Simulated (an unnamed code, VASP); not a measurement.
**Two plane-wave programs on ZnSe**

```
CELL_PARAMETERS angstrom
0.00000 2.52961 3.03456
3.03456 0.00000 3.03456
3.03456 2.52961 0.00000
ATOMIC_POSITIONS crystal
Zn 0.00000 0.00000 0.00000
Se 0.75000 0.75000 0.75000
```

Alike in both runs: task single point; functional LDA; k mesh 10 × 10 × 10; occupations gaussian, width 0.05 eV; no spin polarisation.

```csv
,VASP,unnamed code
version,VASP 6.6.1,unnamed code
potentials or method,"VASP PAW LDA potentials, release 64 (Zn, Se), cutoff 520 eV","scalar-relativistic, plane waves, PAW"
valence electrons in the cell,18,28
```

|  | VASP | unnamed code | unnamed code less VASP |
| --- | --- | --- | --- |
| gap on the k mesh at the Fermi level (eV) | 0.57 | 0.53 | -0.037 |
| least direct gap on the mesh (eV) | 0.57 | 0.53 | -0.037 |
| pressure (GPa) | -5.0 | -5.2 | -0.27 |
| traceless stress, the component that is largest in VASP (GPa) | 3.58 | 3.61 | +0.040 |

LDA's correlation is that of Perdew and Zunger in VASP and of Perdew and Wang (1992) in the unnamed code. VASP's potentials hold 18 valence electrons a cell and the unnamed code's 28, so a difference there can come from the potentials and not from the codes.

Cost of the runs:

- unnamed code: 6.4 s of wall time on 1 thread of an Intel Xeon 6975P-C (Granite Rapids), started by `dft run input.yaml --threads 1 --pin off --max-ram 2048MiB --backend cpu --events-out ev --progress --plain --runs-dir out`.

Each time is that of a single run on a host shared with other jobs, which can slow it. A run may also have computed things that aren't shown. The unnamed code was a development build.
